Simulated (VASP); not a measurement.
# O (Fmmm) in VASP: notebook, part 2 of 2

VASP 6.6.1. Earlier steps stand in the parts before.

### 3 Single point, PBEsol

Input file INCAR:

```
SYSTEM = O
PREC = Accurate
ENCUT = 600
EDIFF = 1E-6
ISMEAR = 0
SIGMA = 0.15
LREAL = .False.
LASPH = .True.
NELM = 120
ALGO = Normal
ISIF = 2
LWAVE = .False.
LCHARG = .False.
GGA = PS
NBANDS = 13
GGA_COMPAT = .False.
```

Input file KPOINTS:

```
Automatic mesh
0
Gamma
  20 20 20
  0 0 0
```

Input file POSCAR:

```
O
1.0
    0.0000000000      1.6090153032      4.3402002879
    1.6145318042      0.0000000000      4.3402002879
    1.6145318042      1.6090153032      0.0000000000
O
2
Direct
    0.0675080576      0.0675080576      0.9324919424
    0.9324919424      0.9324919424      0.0675080576
```

Potentials or basis: VASP PAW PBE potentials, release 64 (O).

Command:

```bash
cat potpaw_PBE.64/O/POTCAR > POTCAR
mpirun -np 1 vasp_std > vasp.out
```

OUTCAR:

```text
SYSTEM = O
   PREC = Accurate
   ENCUT = 600
   EDIFF = 1E-6
   ISMEAR = 0
   LREAL = .False.
   LASPH = .True.
   NELM = 120
   ISIF = 2
   GGA = PS

 ion  position               nearest neighbor table
   1  0.068  0.068  0.932-   2 1.17
   2  0.932  0.932  0.068-   1 1.17

  LATTYP: Found a face centered orthorhombic cell.
 ALAT       =     3.2180306064
 B/A-ratio  =     1.0034284950
 C/A-ratio  =     2.6974263571

  Lattice vectors:

 A1 = (   1.6145318042,   0.0000000000,  -4.3402002879)
 A2 = (   0.0000000000,   1.6090153032,  -4.3402002879)
 A3 = (   1.6145318042,   1.6090153032,   0.0000000000)

Analysis of symmetry for initial positions (statically):
=====================================================================
 Subroutine PRICEL returns:
 Original cell was already a primitive cell.

 Routine SETGRP: Setting up the symmetry group for a
 face centered orthorhombic supercell.

 Subroutine GETGRP returns: Found  8 space group operations
 (whereof  8 operations were pure point group operations)
 out of a pool of  8 trial point group operations.

The static configuration has the point symmetry D_2h.

Analysis of symmetry for dynamics (positions and initial velocities):
=====================================================================
 Subroutine PRICEL returns:
 Original cell was already a primitive cell.

 Routine SETGRP: Setting up the symmetry group for a
 face centered orthorhombic supercell.

 Subroutine GETGRP returns: Found  8 space group operations
 (whereof  8 operations were pure point group operations)
 out of a pool of  8 trial point group operations.

The dynamic configuration has the point symmetry D_2h.

 Subroutine INISYM returns: Found  8 space group operations
 (whereof  8 operations are pure point group operations),
 and found     1 'primitive' translations

----------------------------------------------------------------------------------------

                                     Primitive cell

  volume of cell :      22.5500

  direct lattice vectors                    reciprocal lattice vectors
     0.000000000  1.609015303  4.340200288    -0.309687303  0.310749064  0.115202057
     1.614531804  0.000000000  4.340200288     0.309687303 -0.310749064  0.115202057
     1.614531804  1.609015303  0.000000000     0.309687303  0.310749064 -0.115202057

  length of vectors
     4.628851778  4.630772234  2.279395357     0.453588713  0.453588713  0.453588713

  position of ions in fractional coordinates (direct lattice)
     0.067508058  0.067508058  0.932491942
     0.932491942  0.932491942  0.067508058

  ion indices of the primitive-cell ions
   primitive index   ion index
                 1           1
                 2           2

----------------------------------------------------------------------------------------

 KPOINTS: Automatic mesh

Automatic generation of k-mesh.
 Grid dimensions read from file:
[... 25 lines left out ...]
  0.150000  0.000000  0.000000      8.000000
  0.200000  0.000000  0.000000      8.000000
  0.250000  0.000000  0.000000      8.000000
[... 16 lines left out ...]
 -0.400000  0.050000 -0.000000      8.000000
 -0.350000  0.050000 -0.000000      8.000000
 [... further k-points ...]
   k-points           NKPTS =   1166   k-points in BZ     NKDIM =   1166   number of bands    NBANDS=     13
   number of dos      NEDOS =    301   number of ions     NIONS =      2
   total plane-waves  NPLWV =  28800
   dimension x,y,z NGX =    40 NGY =   40 NGZ =   18
   dimension x,y,z NGXF=    80 NGYF=   80 NGZF=   36
   ions per type =               2
   NGX,Y,Z   is equivalent  to a cutoff of  14.37, 14.36, 13.13 a.u.
   NGXF,Y,Z  is equivalent  to a cutoff of  28.73, 28.72, 26.26 a.u.
 SYSTEM =  O
   PREC   = accura    normal or accurate (medium, high low for compatibility)
   ISTART =      0    job   : 0-new  1-cont  2-samecut
   ICHARG =      2    charge: 1-file 2-atom 10-const
   ISPIN  =      1    spin polarized calculation?
   LNONCOLLINEAR =      F non collinear calculations
   LSORBIT =      F    spin-orbit coupling
   LASPH  =      T    aspherical Exc in radial PAW
   ENCUT  =  600.0 eV  44.10 Ry    6.64 a.u.   9.24  9.25  4.55*2*pi/ulx,y,z
   NELM   =    120;   NELMIN=  2; NELMDL= -5     # of ELM steps
   EDIFF  = 0.1E-05   stopping-criterion for ELM
   LREAL  =      F    real-space projection
   EDIFFG = 0.1E-04   stopping-criterion for IOM
   NSW    =      0    number of steps for IOM
   IBRION =     -1    ionic relax: 0-MD 1-quasi-New 2-CG
   NFREE  =      0    steps in history (QN), initial steepest desc. (CG)
   ISIF   =      2    stress and relaxation
   ISYM   =      2    0-nonsym 1-usesym 2-fastsym
   POTIM  = 0.5000    time-step for ionic-motion
   TEBEG  =    0.0;   TEEND  =   0.0 temperature during run
   PSTRESS=    0.0 pullay stress
   NELECT =      12.0000    total number of electrons
   NUPDOWN=      -1.0000    fix difference up-down
   EMIN   =  10.00;   EMAX   =-10.00  energy-range for DOS
   EFERMI =   0.00;   METHOD = LEGACY
   ISMEAR =     0;   SIGMA  =   0.15  broadening in eV -4-tet -1-fermi 0-gaus
   EFERMI_NEDOS =   21; number of points for ismear=-14 and -15
   IALGO  =     38    algorithm
   IMIX   =      4    mixing-type and parameters
     AMIX     =   0.40;   BMIX     =  1.00
     AMIX_MAG =   1.60;   BMIX_MAG =  1.00
  volume/ion in A,a.u.               =      11.28        76.09
  Fermi-wavevector in a.u.,A,eV,Ry     =   1.326640  2.506986 23.945893  1.759973
  Thomas-Fermi vector in A             =   2.456012
   LORBIT       =      0    0 simple, 1 ext, 2 COOP (PROOUT), +10 PAW based schemes
   GGA     = PS    functional components
   LHFCALC =     F    Hartree Fock is set to
   AEXX    =    0.0000 exact exchange contribution
   IVDW    =     0    specifies the selected vdW correction
   LEPSILON=     F    determine dielectric tensor
   LRPA    =     F    only Hartree local field effects (RPA)
 non-spin polarized calculation
 Gauss-broadening in eV      SIGMA  =   0.15
  energy-cutoff  :      600.00
  volume of cell :       22.55
 maximum number of plane-waves:       781
 NGX is ok and might be reduce to    40

 number of electron      12.0000004 magnetization

 Free energy of the ion-electron system (eV)
  ---------------------------------------------------
  ext. energy  EPLUGINS =         0.00000000
  ---------------------------------------------------
  free energy    TOTEN  =       -10.17213295 eV

  energy without entropy =      -10.16816366  energy(sigma->0) =      -10.17014830

 E-fermi :   0.7277     XC(G=0):  -9.3416

 val. band max:        0.6283758393   @ k =   0.0000   0.2500   0.2500
 cond. band min:       0.7794867975   @ k =   0.2500   0.0000   0.2500
 fundamental gap:      0.1511109583
 Fermi energy:         0.7276685213

 k-point     1 :       0.0000    0.0000    0.0000
  band No.  band energies     occupation
      1     -28.4116      2.00000
      2     -14.4894      2.00000
      3      -8.4116      2.00000
      4      -4.8328      2.00000
      5      -4.8220      2.00000
      6       2.4719      0.00000
      7       2.4805      0.00000
      8       9.3919      0.00000
      9      11.7445      0.00000
     10      12.0120      0.00000
     11      18.1208      0.00000
     12      20.7871      0.00000
     13      28.0665      0.00000
[... 354 lines left out ...]
  band No.  band energies     occupation
      1     -27.5242      2.00000
      2     -13.2370      2.00000
      3      -9.5963      2.00000
      4      -6.9346      2.00000
      5      -4.3566      2.00000
      6      -1.3477      2.00000
      7       2.8486      0.00000
      8      10.9533      0.00000
      9      13.3439      0.00000
     10      16.6145      0.00000
     11      17.8411      0.00000
     12      21.1220      0.00000
     13      23.1501      0.00000

 [... further k-points ...]

------------------------ aborting loop because EDIFF is reached ----------------------------------------

  FORCE on cell =-STRESS in cart. coord.  units (eV):
  Direction    XX          YY          ZZ          XY          YZ          ZX
  --------------------------------------------------------------------------------------
  -------------------------------------------------------------------------------------
  Total        0.5884147      0.5930001      5.3495093      0.0000000      0.0000000      0.0000000
  in kB       41.8068604     42.1326523    380.0825937      0.0000000      0.0000000      0.0000000
  external PRESSURE =     154.6740355 kB  Pullay stress =       0.0000000 kB

 VOLUME and BASIS-vectors are now :
 -----------------------------------------------------------------------------
  energy-cutoff  :      600.00
  volume of cell :       22.55
      direct lattice vectors                 reciprocal lattice vectors
     0.000000000  1.609015303  4.340200288    -0.309687303  0.310749064  0.115202057
     1.614531804  0.000000000  4.340200288     0.309687303 -0.310749064  0.115202057
     1.614531804  1.609015303  0.000000000     0.309687303  0.310749064 -0.115202057

 POSITION                                       TOTAL-FORCE (eV/Angst)
 -----------------------------------------------------------------------------------
      1.61453      1.60902      0.58600         0.000000      0.000000      4.627604
      1.61453      1.60902      8.09440         0.000000      0.000000     -4.627604
 -----------------------------------------------------------------------------------
    total drift:                                0.000000      0.000000      0.000000

  FREE ENERGIE OF THE ION-ELECTRON SYSTEM (eV)
  ---------------------------------------------------
  free  energy   TOTEN  =       -10.1721329526 eV

  energy  without entropy=      -10.1681636566  energy(sigma->0) =      -10.17014830
```

stdout:

```text
POSCAR found type information on POSCAR O
 POSCAR found :  1 types and       2 ions
 scaLAPACK will be used
 -----------------------------------------------------------------------------
|                                                                             |
|                                                                             |
|     You enforced a specific xc type in the INCAR file but a different       |
|     I HOPE YOU KNOW WHAT YOU ARE DOING!                                     |
|                                                                             |
 -----------------------------------------------------------------------------

 LDA part: xc-table for (Slater+PW92), standard interpolation
 POSCAR, INCAR and KPOINTS ok, starting setup
 FFT: planning ... GRIDC
 FFT: planning ... GRID_SOFT
 FFT: planning ... GRID
 WAVECAR not read
 entering main loop
```

Run time: 11 min. Hardware: 1 thread of Oxide Virtual Turin-like, shared host; peak memory 0.39 GiB.

Results:

* Free energy: -10.1721 eV
* Pressure: 15.5 GPa
* Largest force: 4.628 eV/Å
* Band gap on the k mesh: zero (bands 6 and 7 overlap by 3.09 eV)

Forces in eV/Å, atoms in the order of the input:
```
O    0.000  0.000  4.628
O    0.000  0.000 -4.628
```

Stress tensor (GPa, compression positive):
```
 4.18  0.00  0.00
 0.00  4.21  0.00
 0.00  0.00 38.01
```

Levels at points of the mesh, in eV from the Fermi level:
| k point | band 3 | band 4 | band 5 | band 6 | band 7 | band 8 | band 9 | band 10 |
| --- | --- | --- | --- | --- | --- | --- | --- | --- |
| (0.00, 0.00, 0.00) | -9.14 | -5.56 | -5.55 | 1.74 | 1.75 | 8.66 | 11.02 | 11.28 |
| (0.50, 0.00, 0.00) | -10.64 | -7.60 | -5.03 | -2.47 | 2.16 | 10.32 | 14.06 | 14.22 |
| (0.50, 0.50, 0.00) | -8.59 | -5.57 | -5.56 | 1.77 | 1.78 | 5.94 | 10.99 | 13.82 |
| (0.50, 0.00, 0.50) | -9.36 | -9.36 | -6.61 | -1.40 | -1.26 | 10.66 | 11.99 | 17.33 |
| (0.00, 0.50, 0.50) | -9.38 | -9.33 | -6.61 | -1.38 | -1.28 | 10.66 | 12.00 | 17.35 |

Caveat: the standard files for N, O and F lose accuracy on very short bonds; spin is off for a triplet molecule; the stress differs along the axes, from 4 to 38 GPa; this functional lacks dispersion, which holds the molecules together, so the pressure and a relaxed volume are unreliable; the PAW data sets were made with another functional, which shifts forces and pressure a little.

The gap in the log of VASP goes by the Fermi energy; the results here count the filled bands.